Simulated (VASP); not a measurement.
# MgAl2C2 (P-3m1) in VASP: vibrations by perturbation theory with LDA

Aim: the vibrations by perturbation theory of MgAl2C2 with LDA.

All numbers are computed with VASP 6.6.1; they aren't measurements. Logs are shortened: lines on timing, memory, paths and dates and some standing lists are left out, and cuts for length are marked.

## (1) The cell of the first run

The structure is trigonal, space group P-3m1 (No. 164). The conventional cell has a = 3.329 Å, b = 3.329 Å, c = 5.650 Å, α = 90.00°, β = 90.00°, γ = 120.00°. Mg (site symmetry -3m) has 6 C at 2.45 Å and 6 Al at 2.75 Å within 3.2 Å. Al (site symmetry 3m) has 4 C at 1.98 to 2.17 Å and 3 Al at 2.57 Å within 2.6 Å. C (site symmetry 3m) has 4 Al at 1.98 to 2.17 Å and 3 Mg at 2.45 Å within 2.6 Å.

## (2) Vibrations by perturbation theory, LDA (10.85 Å³/atom)

Contents of INCAR:

```
ALGO = Normal
EDIFF = 1E-8
ENCUT = 520
IBRION = 8
ISIF = 2
ISMEAR = 0
LASPH = T
LCHARG = F
LEPSILON = T
LREAL = F
LWAVE = F
NELM = 80
NSW = 1
PREC = Accurate
SIGMA = 0.01
```

Contents of KPOINTS:

```
k-points
0
Gamma
  12 12 6
```

Contents of POSCAR:

```
MgAl2C2
1.0
    3.3294002220      0.0000000000      0.0000000000
   -1.6647001110      2.8833451716      0.0000000000
    0.0000000000      0.0000000000      5.6503779674
Mg Al C
1 2 2
Direct
    0.0000000000      0.0000000000      0.0000000000
    0.3333333333      0.6666666667      0.3491345721
    0.6666666667      0.3333333333      0.6508654279
    0.3333333333      0.6666666667      0.7324661574
    0.6666666667      0.3333333333      0.2675338426
```

Potentials or basis: VASP PAW LDA potentials, release 64 (Mg, Al, C).

On the command line:

```
$ cat potpaw_LDA.64/Mg/POTCAR potpaw_LDA.64/Al/POTCAR potpaw_LDA.64/C/POTCAR > POTCAR
$ mpirun -np 1 vasp_std > vasp.out
```

OUTCAR:

```text
EDIFF = 1E-8
   ENCUT = 520
   IBRION = 8
   ISIF = 2
   ISMEAR = 0
   LASPH = T
   LEPSILON = T
   LREAL = F
   NELM = 80
   NSW = 1
   PREC = Accurate

 ion  position               nearest neighbor table
   1  0.000  0.000  0.000-   4 2.45   5 2.45   4 2.45   5 2.45   5 2.45   4 2.45   2 2.75   3 2.75
                             2 2.75   3 2.75   2 2.75   3 2.75
   2  0.333  0.667  0.349-   5 1.98   5 1.98   5 1.98   4 2.17   3 2.57   3 2.57   3 2.57   1 2.75
                             1 2.75   1 2.75
   3  0.667  0.333  0.651-   4 1.98   4 1.98   4 1.98   5 2.17   2 2.57   2 2.57   2 2.57   1 2.75
                             1 2.75   1 2.75
   4  0.333  0.667  0.732-   3 1.98   3 1.98   3 1.98   2 2.17   1 2.45   1 2.45   1 2.45
   5  0.667  0.333  0.268-   2 1.98   2 1.98   2 1.98   3 2.17   1 2.45   1 2.45   1 2.45

  LATTYP: Found a hexagonal cell.
 ALAT       =     3.3294002220
 C/A-ratio  =     1.6971158739

  Lattice vectors:

 A1 = (   3.3294002220,   0.0000000000,   0.0000000000)
 A2 = (  -1.6647001110,   2.8833451716,   0.0000000000)
 A3 = (   0.0000000000,   0.0000000000,   5.6503779674)

Analysis of symmetry for initial positions (statically):
=====================================================================
 Subroutine PRICEL returns:
 Original cell was already a primitive cell.

 Routine SETGRP: Setting up the symmetry group for a
 hexagonal supercell.

 Subroutine GETGRP returns: Found 12 space group operations
 (whereof 12 operations were pure point group operations)
 out of a pool of 24 trial point group operations.

The static configuration has the point symmetry D_3d.

Analysis of symmetry for dynamics (positions and initial velocities):
=====================================================================
 Subroutine PRICEL returns:
 Original cell was already a primitive cell.

 Routine SETGRP: Setting up the symmetry group for a
 hexagonal supercell.

 Subroutine GETGRP returns: Found 12 space group operations
 (whereof 12 operations were pure point group operations)
 out of a pool of 24 trial point group operations.

The dynamic configuration has the point symmetry D_3d.

 Subroutine INISYM returns: Found 12 space group operations
 (whereof 12 operations are pure point group operations),
 and found     1 'primitive' translations

----------------------------------------------------------------------------------------

                                     Primitive cell

  volume of cell :      54.2426

  direct lattice vectors                    reciprocal lattice vectors
     3.329400222  0.000000000  0.000000000     0.300354398  0.173409693  0.000000000
    -1.664700111  2.883345172  0.000000000     0.000000000  0.346819385  0.000000000
     0.000000000  0.000000000  5.650377967     0.000000000  0.000000000  0.176979311

  length of vectors
     3.329400222  3.329400222  5.650377967     0.346819385  0.346819385  0.176979311

  position of ions in fractional coordinates (direct lattice)
     0.000000000  0.000000000  0.000000000
     0.333333333  0.666666667  0.349134572
     0.666666667  0.333333333  0.650865428
     0.333333333  0.666666667  0.732466157
     0.666666667  0.333333333  0.267533843

[... 581 lines left out ...]
    -4.73025 -0.00000  0.00000
    -0.00000 -4.73025  0.00000
     0.00000 -0.00000 -5.84687

 MACROSCOPIC STATIC DIELECTRIC TENSOR (including local field effects in DFT)
 ------------------------------------------------------
           7.366916     0.000000     0.000000
          -0.000000     7.366916     0.000000
          -0.000000     0.000000     8.489505
 ------------------------------------------------------

 PIEZOELECTRIC TENSOR (including local field effects)  for field in x, y, z        (e  Angst)
          XX          YY          ZZ          XY          YZ          ZX
  --------------------------------------------------------------------------------
  x     0.00000     0.00000     0.00000     0.00000     0.00000     0.00000
  y     0.00000     0.00000     0.00000     0.00000     0.00000     0.00000
  z     0.00000     0.00000     0.00000     0.00000     0.00000     0.00000

 PIEZOELECTRIC TENSOR (including local field effects)  for field in x, y, z        (C/m^2)
          XX          YY          ZZ          XY          YZ          ZX
  --------------------------------------------------------------------------------
  x     0.00000     0.00000     0.00000     0.00000     0.00000     0.00000
  y     0.00000     0.00000     0.00000     0.00000     0.00000     0.00000
  z     0.00000     0.00000     0.00000     0.00000     0.00000     0.00000

 BORN EFFECTIVE CHARGES (including local field effects) (in |e|, cummulative output)
 ---------------------------------------------------------------------------------
 ion    1
    1     1.98661     0.00000     0.00000
    2     0.00000     1.98661     0.00000
    3     0.00000     0.00000     2.68579
 ion    2
    1     2.26091     0.00000     0.00000
    2     0.00000     2.26091     0.00000
    3    -0.00000     0.00000     2.03378
 ion    3
    1     2.26091     0.00000     0.00000
    2     0.00000     2.26091     0.00000
    3     0.00000    -0.00000     2.03378
 ion    4
    1    -3.25422     0.00000     0.00000
    2     0.00000    -3.25422    -0.00000
    3     0.00000     0.00000    -3.37668
 ion    5
    1    -3.25422     0.00000     0.00000
    2     0.00000    -3.25422    -0.00000
    3     0.00000    -0.00000    -3.37668

 INTERNAL STRAIN TENSOR FOR ION    5 for displacements in x,y,z  (eV/Angst):
          X           Y           Z          XY          YZ          ZX
  --------------------------------------------------------------------------------
  x     0.00000     0.00000     0.00000    10.54327     0.00000     8.39968
  y    10.54327   -10.54327     0.00000     0.00000     8.19329     0.00000
  z     4.73025     4.73025     5.84687     0.00000    -0.00000     0.00000

 SECOND DERIVATIVES (NOT SYMMETRIZED)
 ------------------------------------
               1X          1Y          1Z          2X          2Y          2Z          3X          3Y          3Z          4X          4Y          4Z          5X          5Y          5Z
  1X    -3.895933    0.000000    0.000000    1.452121    0.000000    0.000000    1.452121    0.000000    0.000000    0.495845    0.000000    0.000000    0.495845    0.000000    0.000000
  1Y     0.000000   -3.895933    0.000000    0.000000    1.452121    0.000000    0.000000    1.452121    0.000000    0.000000    0.495845    0.000000    0.000000    0.495845    0.000000
  1Z     0.000000    0.000000  -10.648860    0.000000    0.000000    6.038891    0.000000    0.000000    6.038891    0.000000    0.000000   -0.714461   -0.000000    0.000000   -0.714461
  2X     1.452088    0.000000    0.000000  -17.888666    0.000000    0.000000    2.587834    0.000000    0.000000    1.464701    0.000000    0.000000   12.384043   -0.000000    0.000000
  2Y     0.000000    1.452088    0.000000    0.000000  -17.888666    0.000000    0.000000    2.587834   -0.000000    0.000000    1.464701    0.000000   -0.000000   12.384043    0.000000
  2Z     0.000000    0.000000    6.035770    0.000000    0.000000  -14.897011    0.000000    0.000000    3.245690   -0.000000   -0.000000    0.870173    0.000000    0.000000    4.745379
  3X     1.452088    0.000000    0.000000    2.587834    0.000000    0.000000  -17.888666    0.000000    0.000000   12.384043   -0.000000    0.000000    1.464701    0.000000    0.000000
  3Y     0.000000    1.452088    0.000000    0.000000    2.587834   -0.000000    0.000000  -17.888666    0.000000   -0.000000   12.384043    0.000000    0.000000    1.464701    0.000000
  3Z     0.000000    0.000000    6.035770    0.000000    0.000000    3.245690    0.000000    0.000000  -14.897011    0.000000    0.000000    4.745379   -0.000000   -0.000000    0.870173
  4X     0.496565    0.000000    0.000000    1.465189    0.000000    0.000000   12.384502    0.000000    0.000000  -15.018569    0.000000    0.000000    0.672312    0.000000    0.000000
  4Y     0.000000    0.496565    0.000000    0.000000    1.465189    0.000000    0.000000   12.384502    0.000000    0.000000  -15.018569    0.000000    0.000000    0.672312    0.000000
  4Z     0.000000   -0.000000   -0.713793    0.000000   -0.000000    0.868063    0.000000    0.000000    4.743548    0.000000    0.000000   -9.796076    0.000000   -0.000000    4.898258
  5X     0.496565    0.000000    0.000000   12.384502    0.000000    0.000000    1.465189    0.000000    0.000000    0.672312    0.000000    0.000000  -15.018569    0.000000    0.000000
  5Y     0.000000    0.496565    0.000000    0.000000   12.384502    0.000000    0.000000    1.465189    0.000000    0.000000    0.672312    0.000000    0.000000  -15.018569    0.000000
  5Z     0.000000   -0.000000   -0.713793    0.000000    0.000000    4.743548    0.000000   -0.000000    0.868063    0.000000   -0.000000    4.898258    0.000000    0.000000   -9.796076

 Eigenvectors and eigenvalues of the dynamical matrix
 ----------------------------------------------------

   1 f  =   20.452999 THz   128.509984 2PiTHz  682.238619 cm-1    84.586770 meV
             X         Y         Z           dx          dy          dz
      0.000000  0.000000  0.000000    -0.006887    0.000000    0.000000
     -0.000000  1.922230  1.972742     0.394688   -0.000005   -0.000000
      1.664700  0.961115  3.677636     0.394688   -0.000005    0.000000
     -0.000000  1.922230  4.138711    -0.586684    0.000007   -0.000000
      1.664700  0.961115  1.511667    -0.586684    0.000007    0.000000
[... 105 lines left out ...]
  15 f/i=    0.002139 THz     0.013442 2PiTHz    0.071362 cm-1     0.008848 meV
             X         Y         Z           dx          dy          dz
      0.000000  0.000000  0.000000    -0.000000    0.000000   -0.487306
     -0.000000  1.922230  1.972742    -0.000000    0.000000   -0.513577
      1.664700  0.961115  3.677636    -0.000000    0.000000   -0.513577
     -0.000000  1.922230  4.138711    -0.000000    0.000000   -0.342790
      1.664700  0.961115  1.511667    -0.000000    0.000000   -0.342790

--------------------------------------------------------------------------------------------------------

 MACROSCOPIC STATIC DIELECTRIC TENSOR IONIC CONTRIBUTION
 ------------------------------------------------------
           7.605565     0.000000    -0.000000
           0.000000     7.605565    -0.000000
          -0.000000    -0.000000    19.831894
 ------------------------------------------------------

 ELASTIC MODULI CONTR FROM IONIC RELAXATION (kBar)
 Direction    XX          YY          ZZ          XY          YZ          ZX
 --------------------------------------------------------------------------------
 XX        -520.9158    336.1847   -119.1389     -0.0000   -288.1442     -0.0000
 YY         336.1847   -520.9158   -119.1389      0.0000    288.1442      0.0000
 ZZ        -119.1389   -119.1389   -163.6451     -0.0000      0.0000     -0.0000
 XY          -0.0000      0.0000     -0.0000   -428.5503     -0.0000   -297.3261
 YZ        -288.1442    288.1442      0.0000     -0.0000   -389.6730     -0.0000
 ZX          -0.0000      0.0000     -0.0000   -297.3261     -0.0000   -395.3602
 --------------------------------------------------------------------------------

 PIEZOELECTRIC TENSOR IONIC CONTR  for field in x, y, z        (C/m^2)
          XX          YY          ZZ          XY          YZ          ZX
  --------------------------------------------------------------------------------
  x    -0.00000     0.00000    -0.00000    -0.00000    -0.00000    -0.00000
  y    -0.00000     0.00000    -0.00000     0.00000     0.00000     0.00000
  z    -0.00000    -0.00000    -0.00000     0.00000    -0.00000     0.00000
```

Run time: 62 min. Hardware: 1 thread of Intel Xeon 8259CL, shared host; peak memory 0.88 GiB.

Results:

* Electronic dielectric tensor (diagonal): 7.37, 7.37, 8.49
* Born charges (mean of the diagonal): Mg +2.22; Al +2.19; C -3.30 e
* Highest phonon frequency at Γ: 682 cm⁻¹

Phonon frequencies in cm⁻¹ (negative: imaginary):
```tsv
q point	frequencies
(0.000, 0.000, 0.000)	0 0 0 239 239 314 316 316 403 499 594 680 680 682 682
```

Electronic dielectric tensor:
```
7.37 0.00 0.00
0.00 7.37 0.00
0.00 0.00 8.49
```

Born effective charge tensors (e):
atom 1, Mg
```
1.99 0.00 0.00
0.00 1.99 0.00
0.00 0.00 2.69
```
atom 2, Al
```
2.26 0.00 0.00
0.00 2.26 0.00
0.00 0.00 2.03
```
atom 3, Al
```
2.26 0.00 0.00
0.00 2.26 0.00
0.00 0.00 2.03
```
atom 4, C
```
-3.25  0.00  0.00
 0.00 -3.25  0.00
 0.00  0.00 -3.38
```
atom 5, C
```
-3.25  0.00  0.00
 0.00 -3.25  0.00
 0.00  0.00 -3.38
```

Caveat: the cell stands under pressure or tension, which shifts response properties.
